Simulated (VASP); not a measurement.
A run of VASP 6.6.1:

INCAR

```
PREC = Accurate
ENCUT = 600
EDIFF = 1E-6
ISMEAR = 0
SIGMA = 0.1
LREAL = False
LASPH = True
NELM = 120
ALGO = Normal
ISIF = 2
LWAVE = False
LCHARG = False
GGA = PS
NBANDS = 16
ISYM = 0
GGA_COMPAT = False
```

The input KPOINTS:

```
Automatic mesh
0
Gamma
  9 9 11
```

The input POSCAR:

```
CoSi2
1.0
    3.7564884180      0.0000000000      0.0000000000
   -1.8782442090      3.2532143990      0.0000000000
    1.8782442090      1.0844047997      3.0671599496
Co Si
1 2
Direct
    0.0000000000      0.0000000000      0.0000000000
    0.5000000000      0.7500000000      0.7500000000
    0.5000000000      0.2500000000      0.2500000000
```

Potentials or basis: VASP PAW PBE potentials, release 64 (Co, Si).

The run is started by

```console
$ cat potpaw_PBE.64/Co/POTCAR potpaw_PBE.64/Si/POTCAR > POTCAR
$ mpirun -np 1 vasp_std > vasp.out
```

Hardware: 1 thread of Intel Xeon 8259CL, on a shared host.

Problem. How long does it take, and how much memory?

Solution. Wall time 8.7 min on 1 thread of Intel Xeon 8259CL, with other jobs on the host, peak memory 0.43 GiB. Counts: scf iterations 14, k points 446.
